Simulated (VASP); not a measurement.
Wanted: the native input for a VASP 6.6.1 run.

- Task: single point
- Functional: PBE
- Potentials or basis: VASP PAW PBE potentials, release 64 (Al, H)
- Cutoff: 500 eV
- k mesh: 6 × 6 × 2
- Occupations: gaussian, width 0.1 eV
- Spin: no spin polarisation
- Dipole correction: no
- Further INCAR settings: ALGO = Normal; EDIFF = 1e-06; NBANDS = 14

The structure of Al3H2 lies in POSCAR:

```
Al3H2
1.0
    2.8567066387      0.0000000000      0.0000000000
   -1.4283533194      2.4739805203      0.0000000000
    0.0000000000      0.0000000000      8.4519029548
Al H
3 2
Direct
    0.0000000000      0.0000000000      0.0000000000
    0.3333333333      0.6666666667      0.3676006823
    0.6666666667      0.3333333333      0.6323993177
    0.0000000000      0.0000000000      0.7848926480
    0.0000000000      0.0000000000      0.2151073520
```

This cell differs from its parent crystal: with an interstitial atom.

The input as run:

INCAR

```
SYSTEM = Al3H2
ALGO = Normal ; EDIFF = 1E-6
ENCUT = 500 ; GGA = PE
GGA_COMPAT = .False. ; ISIF = 2
ISMEAR = 0 ; LASPH = .True.
LCHARG = .False. ; LREAL = .False.
LWAVE = .False. ; NBANDS = 14
NELM = 120 ; PREC = Accurate
SIGMA = 0.1
```

KPOINTS

```
k-points
0
Gamma
  6 6 2
  0 0 0
```

Potentials or basis: VASP PAW PBE potentials, release 64 (Al, H).

Command:

```console
$ cat potpaw_PBE.64/Al/POTCAR potpaw_PBE.64/H/POTCAR > POTCAR
$ mpirun -np 1 vasp_std > vasp.out
```

Results of the run:

```
Pressure               : -0.2 GPa
Largest force          : 0.012 eV/Å
Band gap on the k mesh : zero (an odd number of electrons rules out a gap without spin polarisation)
```

Caveat: the k points lie up to 0.42 Å⁻¹ apart, too coarse for converged energies and pressures of a metal; the cell differs from its parent crystal (with an interstitial atom).

It took 10 s on 1 thread of Intel(R) Xeon(R) Processor (Emerald Rapids) (shared host), peak memory 0.17 GiB.
